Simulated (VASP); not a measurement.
Set up this calculation in VASP 6.6.1, as the native input.

| Item | Value |
| --- | --- |
| Task | single point |
| Functional | PBE |
| Potentials or basis | VASP PAW PBE potentials, release 64 (W_sv, Se) |
| Cutoff | 500 eV |
| k mesh | 10 × 10 × 3 |
| Occupations | fermi-dirac, width 0.01 eV |
| Spin | no spin polarisation |
| Dipole correction | no |
| Further INCAR settings | ALGO = Normal; EDIFF = 1e-06; NBANDS = 35 |

The structure of WSe2 lies in POSCAR:

```
WSe2
1.0
    3.2499273814      0.0000000283      0.0000000000
   -1.6249637152      2.8145196586      0.0000000000
    0.0000000000      0.0000000000     12.8261208339
W Se
2 4
Direct
    0.6666666667      0.3333333333      0.7500000000
    0.3333333333      0.6666666667      0.2500000000
    0.3333333333      0.6666666667      0.8799483383
    0.6666666667      0.3333333333      0.3799483383
    0.3333333333      0.6666666667      0.6200516617
    0.6666666667      0.3333333333      0.1200516617
```

These files were run (other wordings do the same):

INCAR

```
PREC = Accurate ; ENCUT = 500
EDIFF = 1E-6 ; ISMEAR = -1
SIGMA = 0.01 ; LREAL = F
LASPH = T ; NELM = 120
ALGO = Normal ; ISIF = 2
LWAVE = F ; LCHARG = T
GGA = PE ; LELF = T
LVHAR = T ; NBANDS = 35
GGA_COMPAT = F
```

KPOINTS

```
regular mesh
0
Gamma
  10 10 3
```

Potentials or basis: VASP PAW PBE potentials, release 64 (W_sv, Se).

The run is started by

```bash
$ cat potpaw_PBE.64/W_sv/POTCAR potpaw_PBE.64/Se/POTCAR > POTCAR
$ mpirun -np 1 vasp_std > vasp.out
```

It gave:

| Quantity | Value |
| --- | --- |
| Pressure | 8.5 GPa |
| Largest force | 0.591 eV/Å |
| Band gap on the k mesh | 0.95 eV (least direct gap 1.88 eV) |

Caveat: the cell stands under pressure; spin-orbit coupling is left out, which moves the levels of the heavy elements; this functional lacks dispersion, which binds layers or chains, so the pressure and a relaxed spacing across them are unreliable.

Wall time 100 s on 1 thread of Intel Xeon 8481C, on a shared host, peak memory 0.27 GiB.
